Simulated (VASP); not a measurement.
# Ni (P2_1/m) in VASP: single point with LDA

Aim: the single point of Ni with LDA.

Everything below comes from runs of VASP 6.6.1. Logs are shortened: lines on timing, memory, paths and dates and some standing lists are left out, and cuts for length are marked.

### 1 The cell of the first run

It takes space group P2_1/m (No. 11, monoclinic). The conventional cell has a = 2.354 Å, b = 3.844 Å, c = 2.354 Å, α = 90.00°, β = 109.47°, γ = 90.00°. Within 3.1 Å of Ni (site symmetry m) lie 14 Ni at 2.21 to 3.01 Å.

### 2 Single point, LDA (atoms displaced along a vibrational mode)

File INCAR:

```
PREC = Accurate
ENCUT = 520
EDIFF = 1E-6
ISMEAR = 0
SIGMA = 0.15
LREAL = False
LASPH = True
NELM = 100
ALGO = Fast
ISIF = 2
LWAVE = False
LCHARG = True
LELF = True
LVHAR = True
NBANDS = 17
```

File KPOINTS:

```
Automatic mesh
0
Gamma
  20 20 12
```

File POSCAR:

```
Ni
1.0
   -1.3590661858      1.3590661858      1.3590661858
    1.3590661858     -1.3590661858      1.3590661858
    2.7181323716      2.7181323716      0.0000000000
Ni
2
Direct
   -0.0148287722     -0.1095213159      0.0000000000
    0.5148287722      0.6095213159      0.5000000000
```

Potentials or basis: VASP PAW LDA potentials, release 64 (Ni).

Started as:

```bash
> cat potpaw_LDA.64/Ni/POTCAR > POTCAR
> mpirun -np 1 vasp_std > vasp.out
```

OUTCAR:

```text
PREC = Accurate
   ENCUT = 520
   EDIFF = 1E-6
   ISMEAR = 0
   LREAL = False
   LASPH = True
   NELM = 100
   ISIF = 2

 ion  position               nearest neighbor table
   1  0.985  0.890  0.000-   2 2.21   2 2.21   2 2.50   2 2.50   2 2.59   2 2.59   2 3.01   2 3.01

   2  0.515  0.610  0.500-   1 2.21   1 2.21   1 2.50   1 2.50   1 2.59   1 2.59   1 3.01   1 3.01

  LATTYP: Found a base centered orthorhombic cell.
 ALAT       =     2.7181323716
 B/A-ratio  =     1.4142135624
 C/A-ratio  =     1.4142135624

  Lattice vectors:

 A1 = (  -1.3590661858,   1.3590661858,   1.3590661858)
 A2 = (   1.3590661858,  -1.3590661858,   1.3590661858)
 A3 = (   2.7181323716,   2.7181323716,   0.0000000000)

Analysis of symmetry for initial positions (statically):
=====================================================================
 Subroutine PRICEL returns:
 Original cell was already a primitive cell.

 Routine SETGRP: Setting up the symmetry group for a
 base centered orthorhombic supercell.

 Subroutine GETGRP returns: Found  4 space group operations
 (whereof  2 operations were pure point group operations)
 out of a pool of  8 trial point group operations.

The static configuration has the point symmetry C_1h.
 The point group associated with its full space group is C_2h.

Analysis of symmetry for dynamics (positions and initial velocities):
=====================================================================
 Subroutine PRICEL returns:
 Original cell was already a primitive cell.

 Routine SETGRP: Setting up the symmetry group for a
 base centered orthorhombic supercell.

 Subroutine GETGRP returns: Found  4 space group operations
 (whereof  2 operations were pure point group operations)
 out of a pool of  8 trial point group operations.

The dynamic configuration has the point symmetry C_1h.
 The point group associated with its full space group is C_2h.

 Subroutine INISYM returns: Found  4 space group operations
 (whereof  2 operations are pure point group operations),
 and found     1 'primitive' translations

----------------------------------------------------------------------------------------

                                     Primitive cell

  volume of cell :      20.0822

  direct lattice vectors                    reciprocal lattice vectors
    -1.359066186  1.359066186  1.359066186    -0.183949835  0.183949835  0.367899669
     1.359066186 -1.359066186  1.359066186     0.183949835 -0.183949835  0.367899669
     2.718132372  2.718132372  0.000000000     0.183949835  0.183949835  0.000000000

[... 85 lines left out ...]
   EDIFFG = 0.1E-04   stopping-criterion for IOM
   NSW    =      0    number of steps for IOM
   IBRION =     -1    ionic relax: 0-MD 1-quasi-New 2-CG
   NFREE  =      0    steps in history (QN), initial steepest desc. (CG)
   ISIF   =      2    stress and relaxation
   ISYM   =      2    0-nonsym 1-usesym 2-fastsym
   POTIM  = 0.5000    time-step for ionic-motion
   TEBEG  =    0.0;   TEEND  =   0.0 temperature during run
   PSTRESS=    0.0 pullay stress
   NELECT =      20.0000    total number of electrons
   NUPDOWN=      -1.0000    fix difference up-down
   EMIN   =  10.00;   EMAX   =-10.00  energy-range for DOS
   EFERMI =   0.00;   METHOD = LEGACY
   ISMEAR =     0;   SIGMA  =   0.15  broadening in eV -4-tet -1-fermi 0-gaus
   EFERMI_NEDOS =   21; number of points for ismear=-14 and -15
   IALGO  =     68    algorithm
   IMIX   =      4    mixing-type and parameters
     AMIX     =   0.40;   BMIX     =  1.00
     AMIX_MAG =   1.60;   BMIX_MAG =  1.00
  volume/ion in A,a.u.               =      10.04        67.76
  Fermi-wavevector in a.u.,A,eV,Ry     =   1.634861  3.089440 36.365260  2.672771
  Thomas-Fermi vector in A             =   2.726430
   LORBIT       =      0    0 simple, 1 ext, 2 COOP (PROOUT), +10 PAW based schemes
   GGA     = CA    functional components
   LHFCALC =     F    Hartree Fock is set to
   AEXX    =    0.0000 exact exchange contribution
   IVDW    =     0    specifies the selected vdW correction
   LEPSILON=     F    determine dielectric tensor
   LRPA    =     F    only Hartree local field effects (RPA)
 non-spin polarized calculation
 RMM-DIIS sequential band-by-band and
 Gauss-broadening in eV      SIGMA  =   0.15
  energy-cutoff  :      520.00
  volume of cell :       20.08
 maximum number of plane-waves:       554
 NGX is ok and might be reduce to    18
   NGX =  9   NGY =  9   NGZ = 15

 number of electron      20.0000010 magnetization

 Free energy of the ion-electron system (eV)
  ---------------------------------------------------
  ext. energy  EPLUGINS =         0.00000000
  ---------------------------------------------------
  free energy    TOTEN  =       -12.75243718 eV

  energy without entropy =      -12.69831997  energy(sigma->0) =      -12.72537857

 E-fermi :  10.1097     XC(G=0): -14.0743

 val. band max:       10.1093866866   @ k =   0.1000  -0.2000   0.5000
 cond. band min:      10.1099936277   @ k =   0.1500  -0.2500  -0.1667
 fundamental gap:      0.0006069411
 Fermi energy:        10.1097329301

 k-point     1 :       0.0000    0.0000    0.0000
  band No.  band energies     occupation
      1       0.7173      2.00000
      2       5.2843      2.00000
      3       7.0893      2.00000
      4       7.4101      2.00000
      5       8.0577      2.00000
      6       8.1731      2.00000
[... 457 lines left out ...]
      4       7.6350      2.00000
      5       8.0817      2.00000
      6       8.1422      2.00000
[... 9 lines left out ...]
     16      35.1548      0.00000
     17      36.0025      0.00000

 [... further k-points ...]

------------------------ aborting loop because EDIFF is reached ----------------------------------------

  FORCE on cell =-STRESS in cart. coord.  units (eV):
  Direction    XX          YY          ZZ          XY          YZ          ZX
  --------------------------------------------------------------------------------------
  -------------------------------------------------------------------------------------
  Total        1.4846748      1.4846748     -0.3195923      0.5832811      0.4614716     -0.4614716
  in kB      118.4486458    118.4486458    -25.4973485     46.5346740     36.8166067    -36.8166054
  external PRESSURE =      70.4666477 kB  Pullay stress =       0.0000000 kB

 VOLUME and BASIS-vectors are now :
 -----------------------------------------------------------------------------
  energy-cutoff  :      520.00
  volume of cell :       20.08
      direct lattice vectors                 reciprocal lattice vectors
    -1.359066186  1.359066186  1.359066186    -0.183949835  0.183949835  0.367899669
     1.359066186 -1.359066186  1.359066186     0.183949835 -0.183949835  0.367899669
     2.718132372  2.718132372  0.000000000     0.183949835  0.183949835  0.000000000

 POSITION                                       TOTAL-FORCE (eV/Angst)
 -----------------------------------------------------------------------------------
     -0.12869      0.12869      2.54913        -0.134333      0.134333      1.241023
      1.48776      1.23037      1.52807         0.134333     -0.134333     -1.241023
 -----------------------------------------------------------------------------------
    total drift:                               -0.000000      0.000000     -0.000000

  FREE ENERGIE OF THE ION-ELECTRON SYSTEM (eV)
  ---------------------------------------------------
  free  energy   TOTEN  =       -12.7524371769 eV

  energy  without entropy=      -12.6983199684  energy(sigma->0) =      -12.72537857
```

stdout:

```text
POSCAR found type information on POSCAR Ni
 POSCAR found :  1 types and       2 ions
 scaLAPACK will be used
 LDA part: xc-table for (Slater(with rela. corr.)+CA(PZ))
 , standard interpolation
 POSCAR, INCAR and KPOINTS ok, starting setup
 FFT: planning ... GRIDC
 FFT: planning ... GRID_SOFT
 FFT: planning ... GRID
 WAVECAR not read
 entering main loop
WARNING in EDDRMM: call to ZHEGV failed, returncode =   8  4     15
WARNING in EDDRMM: call to ZHEGV failed, returncode =   8  4     16
WARNING in EDDRMM: call to ZHEGV failed, returncode =   6  3     16
WARNING in EDDRMM: call to ZHEGV failed, returncode =   8  4     17
WARNING in EDDRMM: call to ZHEGV failed, returncode =   8  4     16
WARNING in EDDRMM: call to ZHEGV failed, returncode =   8  4     16
WARNING in EDDRMM: call to ZHEGV failed, returncode =   8  4     17
WARNING in EDDRMM: call to ZHEGV failed, returncode =   8  4     17
```

It took 2.8 min on 1 thread of Intel Xeon 6975P-C (Granite Rapids), shared host; peak memory 0.47 GiB.

Results:

```yaml
Free_energy: -12.7524 eV
Pressure: 7.0 GPa
Largest_force: 1.255 eV/Å
Band_gap_on_the_k_mesh: zero (bands 10 and 11 overlap by 0.86 eV)
```

Forces in eV/Å, atoms in the order of the input:
```
Ni  -0.134  0.134  1.241
Ni   0.134 -0.134 -1.241
```

Stress tensor (GPa, compression positive):
```
11.84  4.65 -3.68
 4.65 11.84  3.68
-3.68  3.68 -2.55
```

Caveat: the cell differs from its parent crystal (atoms displaced along a vibrational mode); the cell stands under pressure; the run has no spin polarisation; forces of over 1 eV/Å act on the atoms, so gaps and moduli don't describe the material at rest.
